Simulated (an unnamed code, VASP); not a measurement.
Zr2O in VASP and in the unnamed code

Contents of POSCAR:

```
Zr2O
1.0
    3.1816503183      0.0000000000      0.0000000000
    0.0000000000      3.1816503183      0.0000000000
    0.0000000000      0.0000000000      4.7117412812
Zr O
2 1
Direct
    0.0000000000      0.0000000000      0.5000000000
    0.5000000000      0.5000000000      0.0000000000
    0.0000000000      0.0000000000      0.0000000000
```

The input INCAR.step1:

```
SYSTEM = Zr2O
PREC = Accurate ; ENCUT = 520
ISMEAR = 0 ; SIGMA = 0.1
LREAL = .False. ; LASPH = .True.
NELM = 80 ; NBANDS = 22
GGA = PE ; ALGO = Normal
EDIFF = 1E-4 ; LWAVE = .True.
LCHARG = .False.
```

The input INCAR.step2:

```
SYSTEM = Zr2O
PREC = Accurate ; ENCUT = 520
EDIFF = 1E-6 ; ISMEAR = 0
SIGMA = 0.1 ; LREAL = .False.
LASPH = .True. ; NELM = 80
ALGO = Normal ; ISIF = 2
LWAVE = .False. ; LCHARG = .False.
METAGGA = R2SCAN ; LMIXTAU = .True.
NBANDS = 22 ; ISTART = 1
```

KPOINTS

```
regular mesh
0
Gamma
  14 14 10
  0 0 0
```

Input for the unnamed code:

```yaml
crystal:
  lattice:
    - [3.1816503183, 0.0, 0.0]
    - [0.0, 3.1816503183, 0.0]
    - [0.0, 0.0, 4.7117412812]
  atoms:
    - { symbol: Zr, position: [0.0, 0.0, 0.5] }
    - { symbol: Zr, position: [0.5, 0.5, 0.0] }
    - { symbol: O, position: [0.0, 0.0, 0.0] }
basis:
  ecutwfc: 500
kpoints:
  mp_grid: { grid: [14, 14, 10] }
  band_path:
    path:
      - [[0.0, 0.0, 0.0], [0.0, 0.5, 0.0], [0.5, 0.5, 0.0], [0.0, 0.0, 0.0], [0.0, 0.0, 0.5], [0.0, 0.5, 0.5], [0.5, 0.5, 0.5], [0.0, 0.0, 0.5]]
      - [[0.0, 0.5, 0.0], [0.0, 0.5, 0.5]]
      - [[0.5, 0.5, 0.0], [0.5, 0.5, 0.5]]
    npoints: 14
hamiltonian:
  xc: r2scan
scf:
  occupations: { method: gaussian, width: 0.1 }
  n_extra_bands: 7
output:
  forces: true
  stress: true
  eigenvalues: true
  populations: true
  dos: { projected: true, de: 0.02, nscf_kmesh: { grid: [17, 17, 12] } }
  bader: true
  write_density: true
  write_potential: true
  elf: true
  volumetric_format: npy
```

Alike in both runs: task single point; functional r2SCAN; k mesh 14 × 14 × 10; occupations gaussian, width 0.1 eV; no spin polarisation.

```csv
,VASP,unnamed code
version,VASP 6.6.1,unnamed code
potentials or method,"VASP PAW PBE potentials, release 64 (Zr_sv, O), cutoff 520 eV","scalar-relativistic, plane waves, PAW"
valence electrons in the cell,30,30
```

VASP gave:

```
gap on the k mesh at the Fermi level (eV)                     : none
pressure (GPa)                                                : -0.8
traceless stress, the component that is largest in VASP (GPa) : 0.60
```

Q: What did the unnamed code give for the same quantities?

A: gap on the k mesh at the Fermi level (eV): none; pressure (GPa): -1.0; traceless stress, the component that is largest in VASP (GPa): 0.64.

VASP's potentials were made for PBE, not for r2SCAN. A gap of «none» marks a metal or a gap that the smearing closes.

Time and hardware:

|  | VASP | unnamed code |
| --- | --- | --- |
| wall time | not given | 50 s |
| run on | 1 core | 1 thread |
| processor | AMD EPYC 7R43 (Zen 3) | Intel Xeon Platinum 8488C (Sapphire Rapids) |
| launch command | `mpirun -np 1 vasp_std > vasp.out` | `dft run input.yaml --threads 1 --pin off --max-ram 2560MiB --backend cpu --events-out ev --progress --plain --runs-dir out` |

Each run was timed once on a host shared with other jobs, which can slow it. A time includes anything else that the run computed. The unnamed code was a development build.
